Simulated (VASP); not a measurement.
Input of a VASP 6.6.1 run:

File INCAR:

```
ALGO = Normal ; DIPOL = 0.5 0.5 0.376
EDIFF = 1E-6 ; ENCUT = 400
GGA = PS ; GGA_COMPAT = F
IDIPOL = 3 ; ISIF = 2
ISMEAR = 1 ; LASPH = T
LCHARG = F ; LDIPOL = T
LREAL = F ; LWAVE = F
NBANDS = 24 ; NELM = 120
NELMDL = -8 ; PREC = Accurate
SIGMA = 0.1
```

File KPOINTS:

```
k-points
0
Gamma
  12 12 1
```

POSCAR

```
Sc
1.0
    3.1458462089      0.0000000000      0.0000000000
   -1.5729231044      2.7243827333      0.0000000000
    0.0000000000      0.0000000000     25.4349690372
Sc
3
Direct
    0.3333333333      0.6666666667      0.2752116580
    0.6666666667      0.3333333333      0.3752362276
    0.3333333333      0.6666666667      0.4775749905
```

Potentials or basis: VASP PAW PBE potentials, release 64 (Sc_sv).

Launch:

```bash
$ cat potpaw_PBE.64/Sc_sv/POTCAR > POTCAR
$ mpirun -np 1 vasp_std > vasp.out
```

Q: Estimate the largest force.

A: 0.110 eV/Å.

Q: What does it give for the band gap on the k mesh?

A: Zero (an odd number of electrons rules out a gap without spin polarisation).

Forces in eV/Å, atoms in the order of the input:
```
Sc   0.000  0.000 -0.039
Sc   0.000  0.000  0.110
Sc   0.000  0.000 -0.070
```

Caveat: the PAW data sets were made with another functional, which shifts forces and pressure a little.

Time and hardware: the PBEsol single point behind this (3 atoms in its input) took 4 min (wall time) on one MPI rank of Intel Xeon 8481C. The host was shared with other jobs.
